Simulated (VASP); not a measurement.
# Nd3Si2I (P-3m1) in VASP: further runs, part 2 of 2

VASP 6.6.1. The steps go on from the part before.

## 3. Relaxation of shape and atoms at fixed volume, PBE (31.05 Å³/atom)

This run uses another cell than the first one, of 31.05 Å³/atom.

Contents of INCAR:

```
  PREC = Accurate
  ENCUT = 500
  EDIFF = 1E-7
  ISMEAR = 0
  SIGMA = 0.1
  LREAL = F
  LASPH = T
  NELM = 200
  ALGO = Normal
  ISIF = 4
  LWAVE = F
  LCHARG = F
  GGA = PE
  IBRION = 2
  NSW = 50
  EDIFFG = -0.01
  GGA_COMPAT = F
  NELMIN = 4
  LMAXMIX = 6
```

Contents of KPOINTS:

```
regular mesh
0
Gamma
  12 12 4
```

Contents of POSCAR:

```
Nd3Si2I
1.0
    4.3547337581      0.0000000000      0.0000000000
   -2.1773668791      3.7713100612      0.0000000000
    0.0000000000      0.0000000000     11.3437482560
Nd Si I
3 2 1
Direct
    0.3333333333      0.6666666667      0.2089216187
    0.0000000000      0.0000000000      0.5000000000
    0.6666666667      0.3333333333      0.7910783813
    0.3333333333      0.6666666667      0.6579451084
    0.6666666667      0.3333333333      0.3420548916
    0.0000000000      0.0000000000      0.0000000000
```

Potentials or basis: VASP PAW PBE potentials, release 64 (Nd_3, Si, I), 4f in core.

Command:

```sh
$ cat potpaw_PBE.64/Nd_3/POTCAR potpaw_PBE.64/Si/POTCAR potpaw_PBE.64/I/POTCAR > POTCAR
$ mpirun -np 1 vasp_std > vasp.out
```

OUTCAR:

```text
PREC = Accurate
   ENCUT = 500
   EDIFF = 1E-7
   ISMEAR = 0
   LREAL = F
   LASPH = T
   NELM = 200
   ISIF = 4
   GGA = PE
   IBRION = 2
   NSW = 50
   EDIFFG = -0.01
   NELMIN = 4

 ion  position               nearest neighbor table
   1  0.333  0.667  0.209-   5 2.93   5 2.93   5 2.93   6 3.46   6 3.46   6 3.46
   2  0.000  0.000  0.500-   4 3.09   5 3.09   4 3.09   5 3.09   5 3.09   4 3.09
   3  0.667  0.333  0.791-   4 2.93   4 2.93   4 2.93   6 3.46   6 3.46   6 3.46
   4  0.333  0.667  0.658-   3 2.93   3 2.93   3 2.93   2 3.09   2 3.09   2 3.09
   5  0.667  0.333  0.342-   1 2.93   1 2.93   1 2.93   2 3.09   2 3.09   2 3.09
   6  0.000  0.000  0.000-   1 3.46   3 3.46   1 3.46   3 3.46   3 3.46   1 3.46

  LATTYP: Found a hexagonal cell.
 ALAT       =     4.3547337581
 C/A-ratio  =     2.6049234893

  Lattice vectors:

 A1 = (   4.3547337581,   0.0000000000,   0.0000000000)
 A2 = (  -2.1773668791,   3.7713100612,   0.0000000000)
 A3 = (   0.0000000000,   0.0000000000,  11.3437482560)

Analysis of symmetry for initial positions (statically):
=====================================================================
 Subroutine PRICEL returns:
 Original cell was already a primitive cell.

 Routine SETGRP: Setting up the symmetry group for a
 hexagonal supercell.

 Subroutine GETGRP returns: Found 12 space group operations
 (whereof 12 operations were pure point group operations)
 out of a pool of 24 trial point group operations.

The static configuration has the point symmetry D_3d.

Analysis of symmetry for dynamics (positions and initial velocities):
=====================================================================
 Subroutine PRICEL returns:
 Original cell was already a primitive cell.

 Routine SETGRP: Setting up the symmetry group for a
 hexagonal supercell.

 Subroutine GETGRP returns: Found 12 space group operations
 (whereof 12 operations were pure point group operations)
 out of a pool of 24 trial point group operations.

The dynamic configuration has the point symmetry D_3d.

 Subroutine INISYM returns: Found 12 space group operations
 (whereof 12 operations are pure point group operations),
 and found     1 'primitive' translations

----------------------------------------------------------------------------------------

                                     Primitive cell

  volume of cell :     186.2990

  direct lattice vectors                    reciprocal lattice vectors
     4.354733758  0.000000000  0.000000000     0.229635164  0.132579924  0.000000000
    -2.177366879  3.771310061  0.000000000     0.000000000  0.265159847  0.000000000
     0.000000000  0.000000000 11.343748256     0.000000000  0.000000000  0.088154284

  length of vectors
     4.354733758  4.354733758 11.343748256     0.265159847  0.265159847  0.088154284

  position of ions in fractional coordinates (direct lattice)
     0.333333333  0.666666667  0.208921619
     0.000000000  0.000000000  0.500000000
     0.666666667  0.333333333  0.791078381
     0.333333333  0.666666667  0.657945108
     0.666666667  0.333333333  0.342054892
     0.000000000  0.000000000  0.000000000

  ion indices of the primitive-cell ions
[... 41 lines left out ...]
  0.416667 -0.000000  0.000000      6.000000
[... 16 lines left out ...]
  0.166667  0.000000  0.250000      6.000000
  0.000000  0.166667  0.250000      6.000000
 [... further k-points ...]
   k-points           NKPTS =     69   k-points in BZ     NKDIM =     69   number of bands    NBANDS=     28
   number of dos      NEDOS =    301   number of ions     NIONS =      6
   total plane-waves  NPLWV =  86016
   dimension x,y,z NGX =    32 NGY =   32 NGZ =   84
   dimension x,y,z NGXF=    64 NGYF=   64 NGZF=  168
   ions per type =               3   2   1
   NGX,Y,Z   is equivalent  to a cutoff of  12.22, 12.22, 12.31 a.u.
   NGXF,Y,Z  is equivalent  to a cutoff of  24.43, 24.43, 24.62 a.u.
 SYSTEM =  unknown system
   PREC   = accura    normal or accurate (medium, high low for compatibility)
   ISTART =      0    job   : 0-new  1-cont  2-samecut
   ICHARG =      2    charge: 1-file 2-atom 10-const
   ISPIN  =      1    spin polarized calculation?
   LNONCOLLINEAR =      F non collinear calculations
   LSORBIT =      F    spin-orbit coupling
   LASPH  =      T    aspherical Exc in radial PAW
   ENCUT  =  500.0 eV  36.75 Ry    6.06 a.u.   7.94  7.94 20.68*2*pi/ulx,y,z
   NELM   =    200;   NELMIN=  4; NELMDL= -5     # of ELM steps
   EDIFF  = 0.1E-06   stopping-criterion for ELM
   LREAL  =      F    real-space projection
   EDIFFG = -.1E-01   stopping-criterion for IOM
   NSW    =     50    number of steps for IOM
   IBRION =      2    ionic relax: 0-MD 1-quasi-New 2-CG
   NFREE  =      1    steps in history (QN), initial steepest desc. (CG)
   ISIF   =      4    stress and relaxation
   ISYM   =      2    0-nonsym 1-usesym 2-fastsym
   POTIM  = 0.5000    time-step for ionic-motion
   TEBEG  =    0.0;   TEEND  =   0.0 temperature during run
   PSTRESS=    0.0 pullay stress
   NELECT =      48.0000    total number of electrons
   NUPDOWN=      -1.0000    fix difference up-down
   EMIN   =  10.00;   EMAX   =-10.00  energy-range for DOS
   EFERMI =   0.00;   METHOD = LEGACY
   ISMEAR =     0;   SIGMA  =   0.10  broadening in eV -4-tet -1-fermi 0-gaus
   EFERMI_NEDOS =   21; number of points for ismear=-14 and -15
   IALGO  =     38    algorithm
   IMIX   =      4    mixing-type and parameters
     AMIX     =   0.40;   BMIX     =  1.00
     AMIX_MAG =   1.60;   BMIX_MAG =  1.00
  volume/ion in A,a.u.               =      31.05       209.53
  Fermi-wavevector in a.u.,A,eV,Ry     =   1.041722  1.968569 14.764830  1.085184
  Thomas-Fermi vector in A             =   2.176355
   LORBIT       =      0    0 simple, 1 ext, 2 COOP (PROOUT), +10 PAW based schemes
   GGA     = PE    functional components
   LHFCALC =     F    Hartree Fock is set to
   AEXX    =    0.0000 exact exchange contribution
   IVDW    =     0    specifies the selected vdW correction
   LEPSILON=     F    determine dielectric tensor
   LRPA    =     F    only Hartree local field effects (RPA)
 conjugate gradient relaxation of ions
 non-spin polarized calculation
 Gauss-broadening in eV      SIGMA  =   0.10
  energy-cutoff  :      500.00
  volume of cell :      186.30
 maximum number of plane-waves:      4758
   NGX = 15   NGY = 15   NGZ = 41

--------------------------------------- Ionic step        1  -------------------------------------------

 number of electron      47.9999998 magnetization

 Free energy of the ion-electron system (eV)
  ---------------------------------------------------
  ext. energy  EPLUGINS =         0.00000000
  ---------------------------------------------------
  free energy    TOTEN  =       -31.37586856 eV

  energy without entropy =      -31.36588902  energy(sigma->0) =      -31.37087879

------------------------ aborting loop because EDIFF is reached ----------------------------------------

  FORCE on cell =-STRESS in cart. coord.  units (eV):
  Direction    XX          YY          ZZ          XY          YZ          ZX
  --------------------------------------------------------------------------------------
  -------------------------------------------------------------------------------------
  Total       -1.5522939     -1.5522939     -1.5844545      0.0000000      0.0000000      0.0000000
  in kB      -13.3497802    -13.3497802    -13.6263617      0.0000000      0.0000000      0.0000000
  external PRESSURE =     -13.4419741 kB  Pullay stress =       0.0000000 kB
[... 227 lines left out ...]
--------------------------------------- Ionic step        7  -------------------------------------------

 number of electron      47.9999998 magnetization

 Free energy of the ion-electron system (eV)
  ---------------------------------------------------
  ext. energy  EPLUGINS =         0.00000000
  ---------------------------------------------------
  free energy    TOTEN  =       -31.38127102 eV

  energy without entropy =      -31.37128889  energy(sigma->0) =      -31.37627995

 E-fermi :   3.9994     XC(G=0):  -9.3152

 val. band max:        3.9876687021   @ k =   0.0000   0.0833   0.2500
 cond. band min:       4.0038516885   @ k =   0.3333   0.0000   0.2500
 fundamental gap:      0.0161829864
 Fermi energy:         3.9993803474

 k-point     1 :       0.0000    0.0000    0.0000
  band No.  band energies     occupation
      1     -33.9450      2.00000
      2     -33.9445      2.00000
      3     -33.1595      2.00000
      4     -15.2205      2.00000
      5     -15.1938      2.00000
      6     -14.9797      2.00000
[... 733 lines left out ...]
     27       5.6162      0.00000
     28       5.7187      0.00000

 [... further k-points ...]

------------------------ aborting loop because EDIFF is reached ----------------------------------------

  FORCE on cell =-STRESS in cart. coord.  units (eV):
  Direction    XX          YY          ZZ          XY          YZ          ZX
  --------------------------------------------------------------------------------------
  -------------------------------------------------------------------------------------
  Total       -1.1634226     -1.1634226     -1.2282456      0.0000000      0.0000000     -0.0000000
  in kB      -10.0054739    -10.0054739    -10.5629535      0.0000000      0.0000000     -0.0000000
  external PRESSURE =     -10.1913005 kB  Pullay stress =       0.0000000 kB
[... 21 lines left out ...]
  FREE ENERGIE OF THE ION-ELECTRON SYSTEM (eV)
  ---------------------------------------------------
  free  energy   TOTEN  =       -31.3812710187 eV

  energy  without entropy=      -31.3712888868  energy(sigma->0) =      -31.37627995

 reached required accuracy - stopping structural energy minimisation
```

It took 18 min on 1 thread of AMD EPYC 7R13 (Zen 3), shared host; peak memory 0.47 GiB.

Results:

| Quantity | Value |
| --- | --- |
| Free energy | -31.3813 eV |
| Energy gained by relaxing | 0.9 meV/atom |
| Ionic steps | 7 |
| Pressure after relaxing | -1.0 GPa |
| Largest force after relaxing | 0.008 eV/Å |
| Band gap on the k mesh | zero (bands 24 and 25 overlap by 0.17 eV) |

Forces on the atoms (eV/Å):
```
Nd   0.000  0.000  0.001
Nd   0.000  0.000  0.000
Nd   0.000  0.000 -0.001
Si   0.000  0.000 -0.008
Si   0.000  0.000  0.008
I    0.000  0.000  0.000
```

The path:
| step | energy change (eV) | largest force (eV/Å) | pressure (GPa) | volume (Å³) |
| --- | --- | --- | --- | --- |
| 1 | 0.0000 | 0.1850 | -1.34 | 186.30 |
| 2 | -0.0031 | 0.1129 | -1.23 | 186.30 |
| 3 | -0.0045 | 0.0382 | -1.09 | 186.30 |
| 4 | -0.0045 | 0.0427 | -1.08 | 186.30 |
| 5 | -0.0049 | 0.0359 | -1.07 | 186.30 |
| 6 | -0.0054 | 0.0155 | -1.03 | 186.30 |
| 7 | -0.0054 | 0.0081 | -1.02 | 186.30 |

Final structure:
```yaml
crystal:
  lattice:
    - [4.34833, 0.00000, 0.00000]
    - [-2.17416, 3.76576, 0.00000]
    - [0.00000, 0.00000, 11.37720]
  atoms:
    - { symbol: Nd, position: [0.33333, 0.66667, 0.21159] }
    - { symbol: Nd, position: [0.00000, 0.00000, 0.50000] }
    - { symbol: Nd, position: [0.66667, 0.33333, 0.78841] }
    - { symbol: Si, position: [0.33333, 0.66667, 0.65774] }
    - { symbol: Si, position: [0.66667, 0.33333, 0.34226] }
    - { symbol: I, position: [0.00000, 0.00000, 0.00000] }
```

Levels at points of the mesh, in eV from the Fermi level:
```tsv
k point	band 20	band 21	band 22	band 23	band 24	band 25	band 26	band 27	band 28
(0.00, 0.00, 0.00)	-0.85	-0.85	-0.42	0.10	0.10	1.18	1.23	1.23	1.77
(0.50, 0.00, 0.00)	-1.14	-0.83	-0.73	-0.63	-0.30	0.11	1.71	2.13	2.29
(0.00, 0.00, 0.50)	-0.97	-0.67	-0.67	-0.24	-0.24	1.33	1.39	1.39	1.56
(0.50, 0.00, 0.50)	-1.49	-0.83	-0.72	-0.62	-0.10	-0.08	1.37	1.75	3.28
```

Caveat: spin-orbit coupling is left out, which moves the levels of the heavy elements; the 4f electrons are frozen in the core, so they carry no moment and show no levels; the run has no spin polarisation. Spin polarisation is off, so any magnetic state and its effect on volume and gap are missing.

The gap in the log of VASP goes by the Fermi energy; the results here count the filled bands.